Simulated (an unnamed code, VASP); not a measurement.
Two plane-wave programs on InSb

```
In Sb
1.0
     3.24558    0.00000    0.00000
     0.00000    6.54552    0.00000
     0.00000    0.00000    3.24529
In Sb
1 1
Direct
  0.00000 0.00000 0.12457
  0.00000 0.50000 0.12543
```

Change from the starting cell: strain +0.050 along x and y, +0.050 along z, atoms carried along.

Alike in both runs: task single point; functional PBE; k mesh 20 × 10 × 20; occupations gaussian, width 0.15 eV; no spin polarisation.

```csv
,VASP,unnamed code
version,VASP 6.6.1,unnamed code
potentials or method,"VASP PAW PBE potentials, release 64 (In_d, Sb), cutoff 520 eV","scalar-relativistic, plane waves, PAW"
valence electrons in the cell,18,28
```

The unnamed code gave:

- gap on the k mesh at the Fermi level (eV): none
- pressure (GPa): -4.3
- traceless stress, the component that is largest in VASP (GPa): 0.49

What did VASP give for the same quantities?

gap on the k mesh at the Fermi level (eV): none; pressure (GPa): -4.4; traceless stress, the component that is largest in VASP (GPa): 0.50.

A gap of «none» marks a metal or a gap that the smearing closes. VASP's potentials hold 18 valence electrons a cell and the unnamed code's 28, so a difference there can come from the potentials and not from the codes.

Neither program's run includes spin-orbit coupling.

Run times:

- unnamed code: 82 s of wall time on 2 threads of an Intel Xeon at 2.7 GHz, started by `dft run input.yaml --threads 2 --pin off --max-ram 5120MiB --backend cpu --events-out ev --progress --plain --runs-dir out`.

Each time is that of a single run on a host shared with other jobs, which can slow it. A time includes anything else that the run computed. The unnamed code was a development build. These times show the scale of the cost.
